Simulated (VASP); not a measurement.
## Te: single point with r2SCAN

Te:

```xyz
1
Lattice="3.1891 0.0000 0.0000 0.0000 3.1891 0.0000 0.0000 0.0000 3.1891" Properties=species:S:1:pos:R:3 pbc="T T T"
Te    0.0000    0.0000    0.0000
```

This isn't the form of Te at room conditions, which is trigonal, of chains.

```
Program             : VASP 6.6.1
Task                : single point
Functional          : r2SCAN
Potentials or basis : VASP PAW PBE potentials, release 64 (Te)
Cutoff              : 550 eV
k mesh              : 5 × 5 × 5
Occupations         : fermi-dirac, width 0.1 eV
Spin                : no spin polarisation
```

The pressure is -1.0 GPa. The band gap on the k mesh is zero (bands 3 and 4 overlap by 5.31 eV).

Levels at points of the mesh, in eV from the Fermi level:
| k point | band 1 | band 2 | band 3 | band 4 | band 5 | band 6 |
| --- | --- | --- | --- | --- | --- | --- |
| (0.00, 0.00, 0.00) | -13.91 | 1.62 | 1.62 | 1.62 | 6.73 | 6.73 |

Wall time 20 s on 1 thread of Intel Xeon 8481C (shared host), peak memory 0.14 GiB.

Caveat: the k points lie up to 0.39 Å⁻¹ apart, too coarse for converged energies and pressures of a metal; the PAW data sets were made with another functional, which shifts forces and pressure a little; spin-orbit coupling is left out, which moves the levels of the heavy elements.
